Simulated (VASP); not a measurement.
Input of a VASP 6.6.1 run:

Contents of POSCAR:

```
HfTeSe
1.0
    3.7571618594      0.0000000000      0.0000000000
   -1.8785809297      3.2537976164      0.0000000000
    0.0000000000      0.0000000000     31.6221494008
Hf Se Te
1 1 1
Direct
    0.3333333333      0.6666666667      0.2884487533
    0.6666666667      0.3333333333      0.3380312984
    0.6666666667      0.3333333333      0.2273518513
```

Contents of INCAR.step1:

```
SYSTEM = HfTeSe
PREC = Accurate
ENCUT = 400
EDIFF = 1E-5
ISMEAR = 0
SIGMA = 0.01
LREAL = .False.
LASPH = .True.
NELM = 120
ALGO = Normal
ISIF = 2
LWAVE = .True.
LCHARG = .False.
LDIPOL = .True.
IDIPOL = 3
DIPOL = 0.5 0.5 0.285
NBANDS = 18
GGA = PE
GGA_COMPAT = .False.
NELMDL = -8
```

File INCAR.step2:

```
SYSTEM = HfTeSe
PREC = Accurate
ENCUT = 400
EDIFF = 1E-6
ISMEAR = 0
SIGMA = 0.01
LREAL = .False.
LASPH = .True.
NELM = 120
ALGO = Normal
ISIF = 2
LWAVE = .False.
LCHARG = .False.
LDIPOL = .True.
IDIPOL = 3
DIPOL = 0.5 0.5 0.285
GGA = PE
LHFCALC = .True.
HFSCREEN = 0.2079
PRECFOCK = Normal
NBANDS = 18
ISTART = 1
GGA_COMPAT = .False.
```

KPOINTS

```
regular mesh
0
Gamma
  6 6 1
  0 0 0
```

Potentials or basis: VASP PAW PBE potentials, release 64 (Hf_pv, Se, Te).

Command:

```console
$ cat potpaw_PBE.64/Hf_pv/POTCAR potpaw_PBE.64/Se/POTCAR potpaw_PBE.64/Te/POTCAR > POTCAR
$ cp INCAR.step1 INCAR
$ mpirun -np 1 vasp_std > vasp.out
$ cp INCAR.step2 INCAR
$ mpirun -np 1 vasp_std > vasp.out
```

Problem. Predict the largest force.

Solution. 0.218 eV/Å.

Problem. Predict the band gap on the k mesh.

Solution. 0.79 eV (least direct gap 1.37 eV).

Forces in eV/Å, atoms in the order of the input:
```
Hf   0.000  0.000 -0.114
Se   0.000  0.000 -0.104
Te   0.000  0.000  0.218
```

Caveat: the cell differs from its parent crystal (strain -1.0%); the PAW data sets were made with another functional, which shifts forces and pressure a little; spin-orbit coupling is left out, which moves the levels of the heavy elements.

Timing: the HSE06 single point behind this (3 atoms in its input) needed 42 min of wall time on one MPI rank of Intel Xeon Platinum 8259CL (Skylake/Cascade Lake). The host was shared, so the time is rough.
